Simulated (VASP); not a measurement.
# MoSe2 in VASP: a series of runs

The runs below take MoSe2 through single point, with PBE+D3(BJ).

Everything below comes from runs of VASP 6.6.1. Logs are shortened: lines on timing, memory, paths and dates and some standing lists are left out, and cuts for length are marked.

### 1 The cell of the first run

The cell holds a slab with vacuum, 3 atoms: a = 3.180 Å, b = 3.180 Å, c = 32.000 Å, α = 90.00°, β = 90.00°, γ = 120.00°.

### 2 Single point, PBE+D3(BJ)

INCAR reads:

```
PREC = Accurate
ENCUT = 400
EDIFF = 1E-6
ISMEAR = 0
SIGMA = 0.1
LREAL = F
LASPH = T
NELM = 120
ALGO = Normal
ISIF = 2
LWAVE = F
LCHARG = F
LDIPOL = T
IDIPOL = 3
DIPOL = 0.5 0.5 0.500
GGA = PE
IVDW = 12
NBANDS = 20
GGA_COMPAT = F
NELMDL = -8
```

KPOINTS reads:

```
regular mesh
0
Gamma
  15 15 1
```

POSCAR reads:

```
MoSe2
1.0
    3.1800000000      0.0000000000      0.0000000000
   -1.5900000000      2.7539607840      0.0000000000
    0.0000000000      0.0000000000     32.0000000000
Mo Se
1 2
Direct
    0.0000000000      0.0000000000      0.5000000000
    0.3333333333      0.6666666667      0.5554218750
    0.6666666667      0.3333333333      0.4445781250
```

Potentials or basis: VASP PAW PBE potentials, release 64 (Mo_sv, Se).

On the command line:

```sh
$ cat potpaw_PBE.64/Mo_sv/POTCAR potpaw_PBE.64/Se/POTCAR > POTCAR
$ mpirun -np 1 vasp_std > vasp.out
```

OUTCAR:

```text
PREC = Accurate
   ENCUT = 400
   EDIFF = 1E-6
   ISMEAR = 0
   LREAL = F
   LASPH = T
   NELM = 120
   ISIF = 2
   GGA = PE
   IVDW = 12
   NELMDL = -8
 IVDW          = 12

 ion  position               nearest neighbor table
   1  0.000  0.000  0.500-   2 2.55   3 2.55   2 2.55   3 2.55   3 2.55   2 2.55
   2  0.333  0.667  0.555-   1 2.55   1 2.55   1 2.55
   3  0.667  0.333  0.445-   1 2.55   1 2.55   1 2.55

  LATTYP: Found a hexagonal cell.
 ALAT       =     3.1800000000
 C/A-ratio  =    10.0628930818

  Lattice vectors:

 A1 = (   3.1800000000,   0.0000000000,   0.0000000000)
 A2 = (  -1.5900000000,   2.7539607840,   0.0000000000)
 A3 = (   0.0000000000,   0.0000000000,  32.0000000000)

Analysis of symmetry for initial positions (statically):
=====================================================================
 Subroutine PRICEL returns:
 Original cell was already a primitive cell.

 Routine SETGRP: Setting up the symmetry group for a
 hexagonal supercell.

 Subroutine GETGRP returns: Found 12 space group operations
 (whereof 12 operations were pure point group operations)
 out of a pool of 24 trial point group operations.

The static configuration has the point symmetry D_3d.

Analysis of symmetry for dynamics (positions and initial velocities):
=====================================================================
 Subroutine PRICEL returns:
 Original cell was already a primitive cell.

 Routine SETGRP: Setting up the symmetry group for a
 hexagonal supercell.

 Subroutine GETGRP returns: Found 12 space group operations
 (whereof 12 operations were pure point group operations)
 out of a pool of 24 trial point group operations.

The dynamic configuration has the point symmetry D_3d.

 Subroutine INISYM returns: Found 12 space group operations
 (whereof 12 operations are pure point group operations),
 and found     1 'primitive' translations

----------------------------------------------------------------------------------------

                                     Primitive cell

  volume of cell :     280.2430

  direct lattice vectors                    reciprocal lattice vectors
     3.180000000  0.000000000  0.000000000     0.314465409  0.181556688  0.000000000
    -1.590000000  2.753960784  0.000000000     0.000000000  0.363113377  0.000000000
     0.000000000  0.000000000 32.000000000     0.000000000  0.000000000  0.031250000

[... 83 lines left out ...]
   ENCUT  =  400.0 eV  29.40 Ry    5.42 a.u.   5.19  5.19 52.18*2*pi/ulx,y,z
   NELM   =    120;   NELMIN=  2; NELMDL= -8     # of ELM steps
   EDIFF  = 0.1E-05   stopping-criterion for ELM
   LREAL  =      F    real-space projection
[... 7 lines left out ...]
   TEBEG  =    0.0;   TEEND  =   0.0 temperature during run
   PSTRESS=    0.0 pullay stress
   NELECT =      26.0000    total number of electrons
   NUPDOWN=      -1.0000    fix difference up-down
   EMIN   =  10.00;   EMAX   =-10.00  energy-range for DOS
   EFERMI =   0.00;   METHOD = LEGACY
   ISMEAR =     0;   SIGMA  =   0.10  broadening in eV -4-tet -1-fermi 0-gaus
   EFERMI_NEDOS =   21; number of points for ismear=-14 and -15
   IALGO  =     38    algorithm
   IMIX   =      4    mixing-type and parameters
     AMIX     =   0.40;   BMIX     =  1.00
     AMIX_MAG =   1.60;   BMIX_MAG =  1.00
  volume/ion in A,a.u.               =      93.41       630.39
  Fermi-wavevector in a.u.,A,eV,Ry     =   0.741119  1.400511  7.473090  0.549257
  Thomas-Fermi vector in A             =   1.835683
   LORBIT       =      0    0 simple, 1 ext, 2 COOP (PROOUT), +10 PAW based schemes
   GGA     = PE    functional components
   LHFCALC =     F    Hartree Fock is set to
   AEXX    =    0.0000 exact exchange contribution
   IVDW    =    12    specifies the selected vdW correction
   LEPSILON=     F    determine dielectric tensor
   LRPA    =     F    only Hartree local field effects (RPA)
 non-spin polarized calculation
 Gauss-broadening in eV      SIGMA  =   0.10
  energy-cutoff  :      400.00
  volume of cell :      280.24
 maximum number of plane-waves:      5127
 NGX is ok and might be reduce to    24
   NGX = 11   NGY = 11   NGZ =105

 dipolmoment           0.000000      0.000000      0.000000 electrons x Angstroem

 number of electron      26.0000003 magnetization

 dipolmoment           0.000000      0.000000     -0.000000 electrons x Angstroem

 Free energy of the ion-electron system (eV)
  ---------------------------------------------------
  ext. energy  EPLUGINS =         0.00000000
  ---------------------------------------------------
  free energy    TOTEN  =       -19.21599284 eV

  energy without entropy =      -19.21237179  energy(sigma->0) =      -19.21418232

 E-fermi :  -2.1321     XC(G=0):  -2.6465

 val. band max:       -2.1513085366   @ k =   0.2000   0.2000   0.0000
 cond. band min:      -1.9689519019   @ k =   0.2000   0.1333   0.0000
 fundamental gap:      0.1823566347
 Fermi energy:        -2.1320588913

 k-point     1 :       0.0000    0.0000    0.0000
  band No.  band energies     occupation
      1     -63.5882      2.00000
      2     -37.7457      2.00000
      3     -37.5249      2.00000
      4     -37.5249      2.00000
      5     -17.2691      2.00000
      6     -16.4848      2.00000
[... 541 lines left out ...]
     19       4.1255      0.00000
     20       6.0837      0.00000

 [... further k-points ...]

------------------------ aborting loop because EDIFF is reached ----------------------------------------

 vacuum level on the upper side and lower side of the slab       (xc-potential included)        -0.008        -0.008

 Edisp (eV)   -1.08845

 E8    (eV) :    -0.4997

  FORCE on cell =-STRESS in cart. coord.  units (eV):
  Direction    XX          YY          ZZ          XY          YZ          ZX
  --------------------------------------------------------------------------------------
  -------------------------------------------------------------------------------------
  Total       0.83351     0.83351    -0.71221     0.00000     0.00000     0.00000
  in kB       4.76524     4.76524    -4.07178     0.00000     0.00000     0.00000
  external pressure =        1.82 kB  Pullay stress =        0.00 kB

 VOLUME and BASIS-vectors are now :
 -----------------------------------------------------------------------------
  energy-cutoff  :      400.00
  volume of cell :      280.24
      direct lattice vectors                 reciprocal lattice vectors
     3.180000000  0.000000000  0.000000000     0.314465409  0.181556688  0.000000000
    -1.590000000  2.753960784  0.000000000     0.000000000  0.363113377  0.000000000
     0.000000000  0.000000000 32.000000000     0.000000000  0.000000000  0.031250000

 POSITION                                       TOTAL-FORCE (eV/Angst)
 -----------------------------------------------------------------------------------
      0.00000      0.00000     16.00000         0.000000      0.000000      0.000000
     -0.00000      1.83597     17.77350         0.000000      0.000000     -0.165910
      1.59000      0.91799     14.22650        -0.000000     -0.000000      0.165910
 -----------------------------------------------------------------------------------
    total drift:                               -0.000000     -0.000000      0.000000

  FREE ENERGIE OF THE ION-ELECTRON SYSTEM (eV)
  ---------------------------------------------------
  free  energy   TOTEN  =       -20.3044451578 eV

  energy  without entropy=      -20.3008241020  energy(sigma->0) =      -20.30263463

 vacuum level on the upper side and lower side of the slab         2.445         2.445
```

OSZICAR:

```text
N       E                     dE             d eps       ncg     rms          rms(c)
DAV:   1     0.128741635526E+03    0.12874E+03   -0.11547E+04  1512   0.790E+02
DAV:   2    -0.942762991113E+01   -0.13817E+03   -0.13387E+03  1560   0.184E+02
DAV:   3    -0.200090131189E+02   -0.10581E+02   -0.10475E+02  1480   0.465E+01
DAV:   4    -0.201563716891E+02   -0.14736E+00   -0.14676E+00  1424   0.570E+00
[... 16 lines left out ...]
DAV:  21    -0.192159790631E+02   -0.38765E-04   -0.15912E-06  1128   0.421E-03    0.132E-03
DAV:  22    -0.192159869657E+02   -0.79026E-05   -0.14533E-07   996   0.126E-03    0.589E-04
DAV:  23    -0.192159903008E+02   -0.33351E-05   -0.50912E-08   876   0.660E-04    0.166E-04
DAV:  24    -0.192159923398E+02   -0.20390E-05   -0.50417E-08   860   0.638E-04    0.109E-04
DAV:  25    -0.192159928435E+02   -0.50371E-06   -0.73211E-09   856   0.263E-04
   1 F= -.20304445E+02 E0= -.20302635E+02  d E =-.362106E-02
```

It took 2.2 min on 1 thread of Intel Xeon 8481C, shared host; peak memory 0.37 GiB.

Results:

```yaml
Free_energy: -20.3044 eV
Largest_force: 0.166 eV/Å
Band_gap_on_the_k_mesh: zero (bands 13 and 14 overlap by 0.28 eV)
Dispersion_energy_per_atom: -0.363 eV
```

Forces on the atoms (eV/Å):
```
Mo   0.000  0.000  0.000
Se   0.000  0.000 -0.166
Se   0.000  0.000  0.166
```

### 3 Single point, PBE+D3(BJ)

This run uses another cell than the first one.

INCAR reads:

```
SYSTEM = MoSe2
  ALGO = Normal
  DIPOL = 0.5 0.5 0.500
  EDIFF = 1E-6
  ENCUT = 400
  GGA = PE
  GGA_COMPAT = .FALSE.
  IDIPOL = 3
  ISIF = 2
  ISMEAR = 0
  IVDW = 12
  LASPH = .TRUE.
  LCHARG = .TRUE.
  LDIPOL = .TRUE.
  LELF = .TRUE.
  LREAL = .FALSE.
  LVACPOTAV = .TRUE.
  LVHAR = .TRUE.
  LWAVE = .FALSE.
  NBANDS = 20
  NELM = 120
  NELMDL = -8
  PREC = Accurate
  SIGMA = 0.1
```

KPOINTS reads:

```
k-points
0
G
  15 15 1
  0 0 0
```

POSCAR reads:

```
MoSe2
1.0
    3.2880000000      0.0000000000      0.0000000000
   -1.6440000000      2.8474915277      0.0000000000
    0.0000000000      0.0000000000     32.0000000000
Mo Se
1 2
Direct
    0.0000000000      0.0000000000      0.5000000000
    0.3333333333      0.6666666667      0.5519062500
    0.6666666667      0.3333333333      0.4480937500
```

Potentials or basis: VASP PAW PBE potentials, release 64 (Mo_sv, Se).

On the command line:

```sh
$ cat potpaw_PBE.64/Mo_sv/POTCAR potpaw_PBE.64/Se/POTCAR > POTCAR
$ mpirun -np 1 vasp_std > vasp.out
```

It took 4.1 min on 1 thread of Intel Xeon 8481C, shared host; peak memory 0.38 GiB.

Results (log left out):

* Free energy: -20.2716 eV
* Largest force: 0.764 eV/Å
* Band gap on the k mesh: zero (bands 13 and 14 overlap by 0.31 eV)
* Dispersion energy per atom: -0.348 eV
* Work function of the upper face: 4.49 eV
* Work function of the lower face: 4.49 eV

Forces in eV/Å, atoms in the order of the input:
```
Mo   0.000  0.000  0.000
Se   0.000  0.000  0.764
Se   0.000  0.000 -0.764
```

Levels at points of the mesh, in eV from the Fermi level:
| k point | band 10 | band 11 | band 12 | band 13 | band 14 | band 15 | band 16 | band 17 |
| --- | --- | --- | --- | --- | --- | --- | --- | --- |
| (0.00, 0.00, 0.00) | -3.00 | -1.17 | -0.98 | -0.98 | 0.29 | 0.29 | 3.35 | 3.35 |

(Continued in part 2 of 2.)

The gap in the log of VASP goes by the Fermi energy; the results here count the filled bands.